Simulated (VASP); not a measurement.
A run of VASP 6.6.1 is set up as follows.

Contents of INCAR:

```
SYSTEM = Al12Cl
PREC     = Accurate       ! precision mode
ENCUT    = 400            ! plane-wave cutoff, eV
EDIFF    = 1E-6           ! SCF threshold, eV
ISMEAR   = 0              ! smearing method
SIGMA    = 0.05           ! smearing width, eV
LREAL    = .FALSE.        ! projectors in reciprocal space
LASPH    = .TRUE.         ! aspherical terms in the spheres
NELM     = 120            ! most SCF steps
ALGO     = Normal         ! electronic algorithm
ISIF     = 2              ! what is computed and relaxed
LWAVE    = .FALSE.        ! write WAVECAR
LCHARG   = .TRUE.         ! write CHGCAR
GGA      = PS             ! functional
LELF     = .TRUE.         ! ELF
LVHAR    = .TRUE.       
NBANDS   = 34             ! bands
GGA_COMPAT= .FALSE.      
NELMDL   = -8
```

KPOINTS

```
Automatic mesh
0
G
  3 3 1
  0 0 0
```

POSCAR

```
Al12Cl
1.0
    5.7275650000      0.0000000000      0.0000000000
    2.8637820000      4.9602170000      0.0000000000
    0.0000000000      0.0000000000     16.6765370000
Al Cl
12 1
Direct
    0.1666666208      0.1666667003      0.0599644878
    0.6666667081      0.1666667003      0.0599644878
    0.1666666712      0.6666665995      0.0599644878
    0.6666667585      0.6666665995      0.0599644878
   -0.1653843441      0.3348057152      0.1973042125
    0.3389358905      0.3336069773      0.1942514204
   -0.1641538557      0.8330308936      0.1994670116
    0.3322932263      0.8386556475      0.1964061244
    0.0092232474      0.0018616121      0.3320724800
    0.4915262072      0.0123678057      0.3330703491
    0.0208248372      0.4842161139      0.3354196977
    0.4948683882      0.4941926936      0.3312402929
    0.8491640839      0.6411271926      0.4581629867
```

Potentials or basis: VASP PAW PBE potentials, release 64 (Al, Cl).

Run with:

```sh
$ cat potpaw_PBE.64/Al/POTCAR potpaw_PBE.64/Cl/POTCAR > POTCAR
$ mpirun -np 1 vasp_std > vasp.out
```

Question: Estimate the band gap on the k mesh.

Answer: Zero (an odd number of electrons rules out a gap without spin polarisation).

Question: What does it give for the largest force?

Answer: 0.225 eV/Å.

Forces in eV/Å, atoms in the order of the input:
```
Al  -0.017 -0.014 -0.135
Al   0.038 -0.059 -0.121
Al  -0.001  0.069 -0.077
Al  -0.053  0.009  0.219
Al   0.032  0.032  0.055
Al   0.029  0.000 -0.008
Al   0.011 -0.010  0.063
Al   0.003  0.057 -0.087
Al   0.037 -0.040  0.027
Al   0.038 -0.039  0.051
Al   0.036 -0.021  0.170
Al  -0.032 -0.018 -0.059
Cl  -0.121  0.035 -0.099
```

Caveat: the k points lie up to 0.42 Å⁻¹ apart, too coarse for converged energies and pressures of a metal; there is no dipole correction, which matters where the two faces differ; the PAW data sets were made with another functional, which shifts forces and pressure a little.

Time and hardware: the PBEsol single point behind this (13 atoms in its input) took 4.5 min of wall time on one MPI rank of Intel Xeon 8259CL. The host was shared with other jobs, which can slow a run.
